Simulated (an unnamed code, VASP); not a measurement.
## One calculation of SbHSe2, two programs

```
Sb Se H
1.0
     0.00000    0.00000    6.18032
     3.97251   -3.97251    3.09016
     3.97251    3.97251   -3.09016
Sb Se H
2 4 2
Cartesian
  0.0000 0.0000 1.5451
  0.0000 0.0000 4.6352
  5.2969 1.3244 3.0902
  2.6481 1.3244 0.0000
  2.6481 -1.3244 3.0902
  5.2969 -1.3244 6.1803
  3.9725 0.0000 4.6352
  3.9725 0.0000 1.5451
```

Alike in both runs: task single point; functional r2SCAN; k mesh 7 × 7 × 7; no spin polarisation.

|  | VASP | unnamed code |
| --- | --- | --- |
| version | VASP 6.6.1 | unnamed code |
| potentials or method | VASP PAW PBE potentials, release 64 (Sb, Se, H) | PAW plane waves |
| plane-wave cutoff (eV) | 520 | 500 |
| occupations | fermi-dirac, width 0.1 eV | fermi-dirac |
| valence electrons in the cell | 36 | 96 |

VASP gave:

```
pressure (GPa)                                                : -9.6
traceless stress, the component that is largest in VASP (GPa) : 2.21
rms of the force components (eV/Å)                            : 0.221
```

Problem. What did the unnamed code give for the same quantities?

Solution. Pressure (GPa): -9.5; traceless stress, the component that is largest in VASP (GPa): 2.22; rms of the force components (eV/Å): 0.222.

VASP's potentials were made for PBE, not for r2SCAN. Atom by atom the forces differ by 0.001 eV/Å (rms over components). VASP's potentials hold 36 valence electrons a cell and the unnamed code's 96, so a difference there can come from the potentials and not from the codes.

Neither program's run includes spin-orbit coupling.

How long it took:

|  | VASP | unnamed code |
| --- | --- | --- |
| wall time | not given | 80 s |
| run on | 1 core | 1 thread |
| processor | Intel Xeon Platinum 8488C (Sapphire Rapids) | Intel Xeon 6975P-C (Granite Rapids) |
| launch command | `mpirun -np 1 vasp_std > vasp.out` | `dft run input.yaml --threads 1 --pin off --max-ram 2560MiB --backend cpu --events-out ev --progress --plain --runs-dir out` |

Each run was timed once on a host shared with other jobs, which can slow it. A time includes anything else that the run computed. The unnamed code was a development build.
